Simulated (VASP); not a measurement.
Write the native input for VASP 6.6.1 that does the following.

| Quantity | Value |
| --- | --- |
| Task | single point |
| Functional | r2SCAN |
| Dispersion | rVV10 |
| Potentials or basis | VASP PAW PBE potentials, release 64 (Ag) |
| Cutoff | 550 eV |
| k mesh | 8 × 8 × 8 |
| Occupations | gaussian, width 0.1 eV |
| Spin | no spin polarisation |
| Dipole correction | no |
| Further INCAR settings | ALGO = Normal; EDIFF = 1e-06; NBANDS = 12 |

Ag:

```
CELL_PARAMETERS angstrom
0.00000 2.03000 2.03000
2.03000 0.00000 2.03000
2.03000 2.03000 0.00000
ATOMIC_POSITIONS crystal
Ag 0.00000 0.00000 0.00000
```

The input as run:

POSCAR

```
Ag
1.0
    0.0000000000      2.0300000000      2.0300000000
    2.0300000000      0.0000000000      2.0300000000
    2.0300000000      2.0300000000      0.0000000000
Ag
1
Direct
    0.0000000000      0.0000000000      0.0000000000
```

INCAR.step1

```
SYSTEM = Ag
PREC = Accurate ; ENCUT = 550
ISMEAR = 0 ; SIGMA = 0.1
LREAL = .False. ; LASPH = .True.
NELM = 120 ; NBANDS = 12
GGA = PE ; ALGO = Normal
EDIFF = 1E-5 ; LWAVE = .True.
LCHARG = .False. ; GGA_COMPAT = .False.
```

INCAR.step2

```
SYSTEM = Ag
PREC = Accurate ; ENCUT = 550
EDIFF = 1E-6 ; ISMEAR = 0
SIGMA = 0.1 ; LREAL = .False.
LASPH = .True. ; NELM = 120
ALGO = Normal ; ISIF = 2
LWAVE = .False. ; LCHARG = .False.
METAGGA = R2SCAN ; LMIXTAU = .True.
LUSE_VDW = .True. ; IVDW_NL = 2
BPARAM = 11.95 ; CPARAM = 0.0093
NBANDS = 12 ; ISTART = 1
GGA_COMPAT = .False.
```

KPOINTS

```
regular mesh
0
Gamma
  8 8 8
  0 0 0
```

Potentials or basis: VASP PAW PBE potentials, release 64 (Ag).

The run is started by

```console
$ cat potpaw_PBE.64/Ag/POTCAR > POTCAR
$ cp INCAR.step1 INCAR
$ mpirun -np 1 vasp_std > vasp.out
$ cp INCAR.step2 INCAR
$ mpirun -np 1 vasp_std > vasp.out
```

It gave:

| Property | Result |
| --- | --- |
| Pressure | 2.5 GPa |
| Band gap on the k mesh | zero (an odd number of electrons rules out a gap without spin polarisation) |

Caveat: the PAW data sets were made with another functional, which shifts forces and pressure a little.

Run time: 32 s on 1 thread of Intel Xeon 8481C, on a shared host, peak memory 0.21 GiB.
